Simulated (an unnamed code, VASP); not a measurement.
## Two plane-wave programs on Na3I2

```
Na I
1.0
     6.93184    0.00000    0.00000
    -3.46592    6.00315    0.00000
     0.00000    0.00000    9.22046
Na I
3 2
Direct
  0.69584 0.69584 0.00000
  0.30416 0.00000 0.00000
  0.00000 0.30416 0.00000
  0.00000 0.00000 0.23623
  0.00000 0.00000 0.76377
```

Alike in both runs: functional PBE; k mesh 6 × 6 × 4; occupations gaussian, width 0.1 eV; no spin polarisation.

The unnamed code relaxed the structure, and its values are those at the end. VASP's run is a single point on that final structure, the one shown.

```csv
,VASP,unnamed code
version,VASP 6.6.1,unnamed code
potentials or method,"VASP PAW PBE potentials, release 64 (Na_pv, I)","scalar-relativistic, plane waves, PAW"
plane-wave cutoff (eV),520,420
valence electrons in the cell,35,61
```

```csv
,VASP,unnamed code,unnamed code less VASP
gap on the k mesh at the Fermi level (eV),none,none,-
pressure (GPa),0.0,0.0,0.00
rms of the force components (eV/Å),0.004,0.001,-0.0029
```

A gap of «none» marks a metal or a gap that the smearing closes. VASP's potentials hold 35 valence electrons a cell and the unnamed code's 61, so a difference there can come from the potentials and not from the codes.

Spin-orbit coupling is off throughout.

Time and hardware:

- unnamed code: 34 s of wall time on 1 thread of an AMD EPYC 9B14 (Zen 4), started by `dft run input.yaml --threads 1 --pin off --max-ram 2560MiB --backend cpu --events-out ev --progress --plain --runs-dir out`.

Each time is that of a single run on a shared host, so it is rough. The unnamed code's time covers its whole relaxation, of 2 steps. The unnamed code was a development build. These times show the scale of the cost.
